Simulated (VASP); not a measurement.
# NbBiF (P3m1) in VASP: further runs

Runs on NbBiF. Level: PBE. Tasks: single point, relaxation of cell and atoms.

Program: VASP 6.6.1. These are calculated values, not measurements. Logs are shortened: lines on timing, memory, paths and dates and some standing lists are left out, and cuts for length are marked.

### 1 The cell of the first run

It takes space group P3m1 (No. 156, trigonal). The conventional cell has a = 4.221 Å, b = 4.221 Å, c = 4.563 Å, α = 90.00°, β = 90.00°, γ = 120.00°. Within 3.5 Å of Nb (site symmetry 3m) lie 3 Bi at 2.46 Å and 6 F at 3.25 to 3.43 Å. Bi (site symmetry 3m) has 3 Nb at 2.46 Å and 3 F at 3.19 Å within 3.3 Å. F (site symmetry 3m) has 6 Bi at 3.19 to 3.50 Å and 6 Nb at 3.25 to 3.43 Å and 6 F at 4.22 Å within 4.3 Å.

The cell was generated, and may not be a known phase.

### 2 Single point, PBE, collinear spin

INCAR

```
SYSTEM = NbBiF
  PREC = Accurate
  ENCUT = 520
  EDIFF = 1E-6
  ISMEAR = 0
  SIGMA = 0.1
  LREAL = .False.
  LASPH = .True.
  NELM = 150
  ALGO = Normal
  ISIF = 2
  LWAVE = .False.
  LCHARG = .False.
  ISPIN = 2
  MAGMOM = 0.79 -0.03 -0.02
  LORBIT = 11
  LMAXMIX = 4
  GGA = PE
  NBANDS = 28
```

KPOINTS

```
regular mesh
0
Gamma
  6 6 4
  0 0 0
```

POSCAR

```
NbBiF
1.0
    4.2213609000      0.0000000000      0.0000000000
   -2.1106804500      3.6558057700      0.0000000000
    0.0000000000      0.0000000000      4.5633234100
Nb Bi F
1 1 1
Direct
    0.3333333300      0.6666666700      0.5355600100
    0.6666666700      0.3333333300      0.4576970000
    0.0000000000      0.0000000000      0.0067440000
```

Potentials or basis: VASP PAW PBE potentials, release 64 (Nb_sv, Bi_d, F).

Command:

```bash
> cat potpaw_PBE.64/Nb_sv/POTCAR potpaw_PBE.64/Bi_d/POTCAR potpaw_PBE.64/F/POTCAR > POTCAR
> mpirun -np 1 vasp_std > vasp.out
```

OUTCAR:

```text
SYSTEM = NbBiF
   PREC = Accurate
   ENCUT = 520
   EDIFF = 1E-6
   ISMEAR = 0
   LREAL = .False.
   LASPH = .True.
   NELM = 150
   ISIF = 2
   ISPIN = 2
   LORBIT = 11
   GGA = PE

 ion  position               nearest neighbor table
   1  0.333  0.667  0.536-   2 2.46   2 2.46   2 2.46
   2  0.667  0.333  0.458-   1 2.46   1 2.46   1 2.46
   3  0.000  0.000  0.007-

  LATTYP: Found a hexagonal cell.
 ALAT       =     4.2213609000
 C/A-ratio  =     1.0810076461

  Lattice vectors:

 A1 = (   4.2213609000,   0.0000000000,   0.0000000000)
 A2 = (  -2.1106804500,   3.6558057700,   0.0000000000)
 A3 = (   0.0000000000,   0.0000000000,   4.5633234100)

Analysis of symmetry for initial positions (statically):
=====================================================================
 Subroutine PRICEL returns:
 Original cell was already a primitive cell.

 Routine SETGRP: Setting up the symmetry group for a
 hexagonal supercell.

 Subroutine GETGRP returns: Found  6 space group operations
 (whereof  6 operations were pure point group operations)
 out of a pool of 24 trial point group operations.

The static configuration has the point symmetry C_3v.

Analysis of symmetry for dynamics (positions and initial velocities):
=====================================================================
 Subroutine PRICEL returns:
 Original cell was already a primitive cell.

 Routine SETGRP: Setting up the symmetry group for a
 hexagonal supercell.

 Subroutine GETGRP returns: Found  6 space group operations
 (whereof  6 operations were pure point group operations)
 out of a pool of 24 trial point group operations.

The dynamic configuration has the point symmetry C_3v.

Analysis of structural, dynamic, and magnetic symmetry:
=====================================================================
 Subroutine PRICEL returns:
 Original cell was already a primitive cell.

 Routine SETGRP: Setting up the symmetry group for a
 hexagonal supercell.

 Subroutine GETGRP returns: Found  6 space group operations
 (whereof  6 operations were pure point group operations)
 out of a pool of 24 trial point group operations.

The overall configuration has the point symmetry C_3v.

 Subroutine INISYM returns: Found  6 space group operations
 (whereof  6 operations are pure point group operations),
 and found     1 'primitive' translations

----------------------------------------------------------------------------------------

                                     Primitive cell

  volume of cell :      70.4234

  direct lattice vectors                    reciprocal lattice vectors
     4.221360900  0.000000000  0.000000000     0.236890430  0.136768754  0.000000000
    -2.110680450  3.655805770  0.000000000     0.000000000  0.273537508  0.000000000
     0.000000000  0.000000000  4.563323410     0.000000000  0.000000000  0.219138534

  length of vectors
     4.221360900  4.221360893  4.563323410     0.273537508  0.273537508  0.219138534

  position of ions in fractional coordinates (direct lattice)
     0.333333330  0.666666670  0.535560010
     0.666666670  0.333333330  0.457697000
     0.000000000  0.000000000  0.006744000

  ion indices of the primitive-cell ions
   primitive index   ion index
                 1           1
                 2           2
                 3           3

----------------------------------------------------------------------------------------

 KPOINTS: regular mesh

Automatic generation of k-mesh.
 Grid dimensions read from file:
 generate k-points for:    6    6    4

 Generating k-lattice:

  Cartesian coordinates                     Fractional coordinates (reciprocal lattice)
     0.039481738  0.022794792  0.000000000     0.166666667  0.000000000  0.000000000
     0.000000000  0.045589585  0.000000000     0.000000000  0.166666667  0.000000000
     0.000000000  0.000000000  0.054784633     0.000000000  0.000000000  0.250000000

  Length of vectors
     0.045589585  0.045589585  0.054784633

  Shift w.r.t. Gamma in fractional coordinates (k-lattice)
     0.000000000  0.000000000  0.000000000

 Subroutine IBZKPT returns following result:
 ===========================================

 Found     24 irreducible k-points:

 Following reciprocal coordinates:
            Coordinates               Weight
  0.000000  0.000000  0.000000      1.000000
  0.166667  0.000000  0.000000      6.000000
  0.333333 -0.000000  0.000000      6.000000
  0.500000  0.000000  0.000000      3.000000
  0.166667  0.166667  0.000000      6.000000
  0.333333  0.166667  0.000000     12.000000
[... 16 lines left out ...]
  0.333333  0.166667  0.500000     12.000000
  0.333333  0.333333  0.500000      2.000000
   k-points           NKPTS =     24   k-points in BZ     NKDIM =     24   number of bands    NBANDS=     28
   number of dos      NEDOS =    301   number of ions     NIONS =      3
   total plane-waves  NPLWV =  36864
   dimension x,y,z NGX =    32 NGY =   32 NGZ =   36
   dimension x,y,z NGXF=    64 NGYF=   64 NGZF=   72
   ions per type =               1   1   1
   NGX,Y,Z   is equivalent  to a cutoff of  12.60, 12.60, 13.12 a.u.
   NGXF,Y,Z  is equivalent  to a cutoff of  25.20, 25.20, 26.23 a.u.
 SYSTEM =  NbBiF
   PREC   = accura    normal or accurate (medium, high low for compatibility)
   ISTART =      0    job   : 0-new  1-cont  2-samecut
   ICHARG =      2    charge: 1-file 2-atom 10-const
   ISPIN  =      2    spin polarized calculation?
   LNONCOLLINEAR =      F non collinear calculations
   LSORBIT =      F    spin-orbit coupling
   LASPH  =      T    aspherical Exc in radial PAW
   ENCUT  =  520.0 eV  38.22 Ry    6.18 a.u.   7.85  7.85  8.48*2*pi/ulx,y,z
   NELM   =    150;   NELMIN=  2; NELMDL= -5     # of ELM steps
   EDIFF  = 0.1E-05   stopping-criterion for ELM
   LREAL  =      F    real-space projection
   EDIFFG = 0.1E-04   stopping-criterion for IOM
   NSW    =      0    number of steps for IOM
   IBRION =     -1    ionic relax: 0-MD 1-quasi-New 2-CG
   NFREE  =      0    steps in history (QN), initial steepest desc. (CG)
   ISIF   =      2    stress and relaxation
   ISYM   =      2    0-nonsym 1-usesym 2-fastsym
   POTIM  = 0.5000    time-step for ionic-motion
   TEBEG  =    0.0;   TEEND  =   0.0 temperature during run
   PSTRESS=    0.0 pullay stress
   NELECT =      35.0000    total number of electrons
   NUPDOWN=      -1.0000    fix difference up-down
   EMIN   =  10.00;   EMAX   =-10.00  energy-range for DOS
   EFERMI =   0.00;   METHOD = LEGACY
   ISMEAR =     0;   SIGMA  =   0.10  broadening in eV -4-tet -1-fermi 0-gaus
   EFERMI_NEDOS =   21; number of points for ismear=-14 and -15
   IALGO  =     38    algorithm
   IMIX   =      4    mixing-type and parameters
     AMIX     =   0.40;   BMIX     =  1.00
     AMIX_MAG =   1.60;   BMIX_MAG =  1.00
  volume/ion in A,a.u.               =      23.47       158.41
  Fermi-wavevector in a.u.,A,eV,Ry     =   1.296757  2.450515 22.879263  1.681578
  Thomas-Fermi vector in A             =   2.428193
   LORBIT       =     11    0 simple, 1 ext, 2 COOP (PROOUT), +10 PAW based schemes
   GGA     = PE    functional components
   LHFCALC =     F    Hartree Fock is set to
   AEXX    =    0.0000 exact exchange contribution
   IVDW    =     0    specifies the selected vdW correction
   LEPSILON=     F    determine dielectric tensor
   LRPA    =     F    only Hartree local field effects (RPA)
 spin polarized calculation
 Gauss-broadening in eV      SIGMA  =   0.10
  energy-cutoff  :      520.00
  volume of cell :       70.42
 maximum number of plane-waves:      1910
 NGX is ok and might be reduce to    32
   NGX = 15   NGY = 15   NGZ = 17

 number of electron      34.9999999 magnetization       1.0000767

 Free energy of the ion-electron system (eV)
  ---------------------------------------------------
  ext. energy  EPLUGINS =         0.00000000
  ---------------------------------------------------
  free energy    TOTEN  =       -13.19344265 eV

  energy without entropy =      -13.16985595  energy(sigma->0) =      -13.18164930

 E-fermi :   5.3833     XC(G=0):  -9.6473

 val. band max:        5.3817194386   @ k =   0.1667   0.1667   0.0000
 cond. band min:       5.3836313679   @ k =   0.0000   0.1667   0.2500
 fundamental gap:      0.0019119293
 Fermi energy:         5.3833242881

 spin component 1

 k-point     1 :       0.0000    0.0000    0.0000
  band No.  band energies     occupation
      1     -49.9909      1.00000
      2     -26.3056      1.00000
      3     -26.3056      1.00000
      4     -26.2818      1.00000
      5     -17.0111      1.00000
      6     -16.9649      1.00000
[... 20 lines left out ...]
     27      15.9862      0.00000
     28      17.5899      0.00000
[... 683 lines left out ...]
 k-point    24 :       0.3333    0.3333    0.5000
  band No.  band energies     occupation
      1     -49.9873      1.00000
      2     -26.3170      1.00000
      3     -26.2846      1.00000
      4     -26.2760      1.00000
      5     -17.0745      1.00000
      6     -17.0711      1.00000
[... 20 lines left out ...]
     27      18.0340      0.00000
     28      18.3152      0.00000
 Fermi energy:         5.3833242881

 spin component 2

 k-point     1 :       0.0000    0.0000    0.0000
  band No.  band energies     occupation
      1     -49.4022      1.00000
      2     -25.7088      1.00000
      3     -25.7088      1.00000
      4     -25.4654      1.00000
      5     -17.0342      1.00000
      6     -16.9813      1.00000
[... 20 lines left out ...]
     27      16.3140      0.00000
     28      17.6761      0.00000
[... 683 lines left out ...]
 k-point    24 :       0.3333    0.3333    0.5000
  band No.  band energies     occupation
      1     -49.3984      1.00000
      2     -25.7188      1.00000
      3     -25.6752      1.00000
      4     -25.4683      1.00000
      5     -17.0754      1.00000
      6     -17.0750      1.00000
[... 20 lines left out ...]
     27      18.1112      0.00000
     28      18.5375      0.00000

------------------------ aborting loop because EDIFF is reached ----------------------------------------

  FORCE on cell =-STRESS in cart. coord.  units (eV):
  Direction    XX          YY          ZZ          XY          YZ          ZX
  --------------------------------------------------------------------------------------
  -------------------------------------------------------------------------------------
  Total       14.1123620     14.1123619     -1.5343428      0.0000000      0.0000000      0.0000000
  in kB      321.0653547    321.0653533    -34.9072904      0.0000000      0.0000000      0.0000000
  external PRESSURE =     202.4078059 kB  Pullay stress =       0.0000000 kB

 VOLUME and BASIS-vectors are now :
 -----------------------------------------------------------------------------
  energy-cutoff  :      520.00
  volume of cell :       70.42
      direct lattice vectors                 reciprocal lattice vectors
     4.221360900  0.000000000  0.000000000     0.236890430  0.136768754  0.000000000
    -2.110680450  3.655805770  0.000000000     0.000000000  0.273537508  0.000000000
     0.000000000  0.000000000  4.563323410     0.000000000  0.000000000  0.219138534

 POSITION                                       TOTAL-FORCE (eV/Angst)
 -----------------------------------------------------------------------------------
     -0.00000      2.43720      2.44393         0.000000     -0.000000      2.600810
      2.11068      1.21860      2.08862        -0.000000      0.000000     -2.030296
      0.00000      0.00000      0.03078         0.000000     -0.000000     -0.570514
 -----------------------------------------------------------------------------------
    total drift:                                0.000021     -0.000012      0.000239

  FREE ENERGIE OF THE ION-ELECTRON SYSTEM (eV)
  ---------------------------------------------------
  free  energy   TOTEN  =       -13.1934426474 eV

  energy  without entropy=      -13.1698559463  energy(sigma->0) =      -13.18164930

 total charge

# of ion       s       p       d       tot
------------------------------------------
    1        2.167   5.964   2.787  10.918
    2        1.485   1.921   9.939  13.345
    3        1.747   4.236   0.000   5.983
--------------------------------------------------
tot          5.399  12.121  12.726  30.246

 magnetization (x)

# of ion       s       p       d       tot
------------------------------------------
    1        0.008   0.001   0.881   0.890
    2       -0.008  -0.100   0.030  -0.078
    3        0.001  -0.018   0.000  -0.017
--------------------------------------------------
tot          0.001  -0.118   0.911   0.794
```

Wall time 71 s (1 thread of AMD EPYC 7R13 (Zen 3), shared host); peak memory 0.23 GiB.

What came out:

* Free energy: -13.1934 eV
* Pressure: 20.2 GPa
* Largest force: 2.601 eV/Å
* Band gap on the k mesh: zero (filled and empty bands overlap)
* Net moment: 1.00 μB per cell
* Site moments: Nb +0.89; Bi -0.08; F -0.02 μB
* Valence electrons inside the program's atomic spheres: Nb 10.92; Bi 13.35; F 5.98

Forces on the atoms (eV/Å):
```
Nb   0.000  0.000  2.601
Bi   0.000  0.000 -2.030
F    0.000  0.000 -0.571
```

Levels at points of the mesh, in eV from the Fermi level:
Spin up:
```csv
k point,band 14,band 15,band 16,band 17,band 18,band 19,band 20,band 21,band 22,band 23
"(0.00, 0.00, 0.00)",-3.40,-2.33,-2.33,-1.02,0.01,0.01,1.19,4.87,6.01,6.01
"(0.50, 0.00, 0.00)",-3.04,-2.81,-1.28,-1.27,-0.12,-0.04,0.58,2.45,3.16,6.93
"(0.00, 0.00, 0.50)",-2.87,-2.84,-2.84,-1.98,-0.06,-0.06,0.90,5.70,6.62,6.62
"(0.50, 0.00, 0.50)",-3.06,-1.96,-1.26,-1.25,-0.03,0.58,0.85,2.25,2.49,4.37
```
Spin down:
```
           k point  band 14  band 15  band 16  band 17  band 18  band 19  band 20  band 21
(0.00, 0.00, 0.00)    -3.37    -2.21    -2.21    -0.52     0.99     0.99     1.40     5.03
(0.50, 0.00, 0.00)    -3.05    -2.72    -1.00    -0.89     0.68     0.86     1.04     2.70
(0.00, 0.00, 0.50)    -2.86    -2.79    -2.79    -1.93     0.87     0.87     1.67     5.89
(0.50, 0.00, 0.50)    -3.02    -1.78    -1.03    -0.99     0.89     1.04     1.61     2.52
```

Caveat: the stress differs along the axes, from -3 to 32 GPa; spin-orbit coupling is left out, which moves the levels of the heavy elements; forces of over 1 eV/Å act on the atoms, so gaps and moduli don't describe the material at rest.

### 3 Relaxation of cell and atoms, PBE, collinear spin

INCAR

```
ALGO = Normal
EDIFF = 1E-7
EDIFFG = -0.04
ENCUT = 600
GGA = PE
IBRION = 2
ISIF = 3
ISMEAR = 0
ISPIN = 2
LASPH = T
LCHARG = F
LMAXMIX = 4
LORBIT = 11
LREAL = F
LWAVE = F
MAGMOM = 0.56 -0.05 0
NELM = 150
NSW = 90
PREC = Accurate
SIGMA = 0.1
```

KPOINTS

```
k-points
0
Gamma
  6 6 4
```

POSCAR is that of step 2.

Potentials or basis: VASP PAW PBE potentials, release 64 (Nb_sv, Bi_d, F).

Command:

```bash
> cat potpaw_PBE.64/Nb_sv/POTCAR potpaw_PBE.64/Bi_d/POTCAR potpaw_PBE.64/F/POTCAR > POTCAR
> mpirun -np 1 vasp_std > vasp.out
```

Wall time 36 min (1 thread of AMD EPYC 7R13 (Zen 3), shared host); peak memory 0.28 GiB.

The run converged. Its results:

```
Free energy                                           : -17.9021 eV
Relaxed volume                                        : 18.32 Å³/atom
Relaxed cell                                          : a = 4.120 Å, b = 4.120 Å, c = 3.738 Å, α = 90.00°, β = 90.00°, γ = 120.00°
Space group after relaxing (to 0.1 Å)                 : P-6m2 (No. 187)
Pressure after relaxing                               : 0.3 GPa
Largest force after relaxing                          : 0.038 eV/Å
Net moment                                            : 0.71 μB per cell
Site moments                                          : Nb +0.64; Bi -0.06; F -0.01 μB
Valence electrons inside the program's atomic spheres : Nb 10.48; Bi 12.98; F 6.06
```

Forces in eV/Å, atoms in the order of the input:
```
Nb   0.000  0.000 -0.021
Bi   0.000  0.000 -0.017
F    0.000  0.000  0.038
```

Final structure:
```cif
data_structure
_symmetry_space_group_name_H-M 'P 1'
_symmetry_Int_Tables_number 1
_cell_length_a 4.1198
_cell_length_b 4.1198
_cell_length_c 3.7382
_cell_angle_alpha 90.000
_cell_angle_beta 90.000
_cell_angle_gamma 120.000
_cell_volume 54.95
loop_
_atom_site_label
_atom_site_type_symbol
_atom_site_fract_x
_atom_site_fract_y
_atom_site_fract_z
_atom_site_occupancy
Nb1 Nb 0.33333 0.66667 0.83451 1
Bi1 Bi 0.66667 0.33333 0.33434 1
F1 F 0.00000 0.00000 0.83114 1
```

Levels at points of the mesh, in eV from the Fermi level:
Spin up:
| k point | band 15 | band 16 | band 17 | band 18 | band 19 | band 20 | band 21 |
| --- | --- | --- | --- | --- | --- | --- | --- |
| (0.00, 0.00, 0.00) | -1.74 | -0.85 | -0.85 | -0.18 | -0.18 | 1.45 | 3.38 |
| (0.50, 0.00, 0.00) | -4.41 | -1.46 | -1.24 | -0.67 | -0.25 | 0.72 | 1.64 |
| (0.00, 0.00, 0.50) | -4.64 | -1.80 | -1.80 | 0.71 | 0.71 | 0.99 | 2.61 |
| (0.50, 0.00, 0.50) | -3.32 | -2.95 | -2.20 | 0.22 | 1.12 | 1.29 | 1.57 |
Spin down:
```tsv
k point	band 13	band 14	band 15	band 16	band 17	band 18	band 19	band 20	band 21
(0.00, 0.00, 0.00)	-7.49	-6.23	-1.31	-0.65	-0.65	0.35	0.35	1.46	3.66
(0.50, 0.00, 0.00)	-6.81	-6.22	-4.29	-1.17	-0.99	-0.25	0.26	1.21	1.93
(0.00, 0.00, 0.50)	-7.30	-5.61	-4.52	-1.46	-1.46	1.20	1.20	1.53	2.68
(0.50, 0.00, 0.50)	-6.92	-6.86	-3.17	-2.70	-2.15	0.78	1.67	1.72	1.99
```

Caveat: the volume moved by over 15 % at a fixed basis, so the end points are rough; spin-orbit coupling is left out, which moves the levels of the heavy elements.
